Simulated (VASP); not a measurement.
Input of a VASP 6.6.1 run:

The input INCAR:

```
  PREC = Accurate
  ENCUT = 520
  EDIFF = 1E-6
  ISMEAR = 0
  SIGMA = 0.1
  LREAL = Auto
  LASPH = True
  NELM = 80
  ALGO = Normal
  ISIF = 2
  LWAVE = False
  LCHARG = False
  GGA = CA
  NBANDS = 92
```

Contents of KPOINTS:

```
regular mesh
0
Gamma
  4 5 1
```

Contents of POSCAR:

```
H3W8C9
1.0
    5.7156600000      0.0000000000      0.0000000000
    0.0000000000      5.6104000000      0.0000000000
    0.0000000000      0.0000000000     16.1249220000
W C H
8 9 3
Direct
    0.0000000000      0.0000000000      0.0620158039
    0.2490095632     -0.0007924569      0.2072212814
    0.0000000000      0.5000000000      0.0620158039
    0.2563184304      0.5032954870      0.2137091268
    0.5000000000      0.0000000000      0.0620158039
    0.7520779752      0.0006256238      0.2098187514
    0.5000000000      0.5000000000      0.0620158039
    0.7513924901      0.4987979467      0.2116789154
    0.0146954158      0.2506143947      0.1513351196
    0.2063728423      0.2447381648      0.3097345835
   -0.0052578355      0.7476024882      0.1596885244
    0.3446004486      0.8053937331      0.3283642550
    0.5088976601      0.2524884144      0.1599455799
    0.9784073930      0.2467613717      0.2783723853
    0.4942167659      0.7496581349      0.1521625965
    0.5481260257      0.7578074647      0.2818942008
    0.3099977955      0.0584430700      0.3673112341
    0.2578263928     -0.3415104092      0.3624103732
    0.4842515125      0.1176589904      0.3882725138
    0.1970397119      0.0383562669      0.4222446471
```

Potentials or basis: VASP PAW LDA potentials, release 64 (W_sv, C, H).

The run is started by

```bash
$ cat potpaw_LDA.64/W_sv/POTCAR potpaw_LDA.64/C/POTCAR potpaw_LDA.64/H/POTCAR > POTCAR
$ mpirun -np 1 vasp_std > vasp.out
```

(1) Predict the band gap on the k mesh.

(2) Predict the largest force.

Results:

(1) zero (an odd number of electrons rules out a gap without spin polarisation).

(2) 0.662 eV/Å.

Caveat: there is no dipole correction, which matters where the two faces differ; spin-orbit coupling is left out, which moves the levels of the heavy elements; an odd number of electrons without spin polarisation forces a metal; a magnetic or distorted state may lie lower.

Run time: the LDA single point behind this (20 atoms in its input) took 26 min of wall time on one MPI rank of Intel Xeon Platinum 8375C (Ice Lake). The host was shared with other jobs.
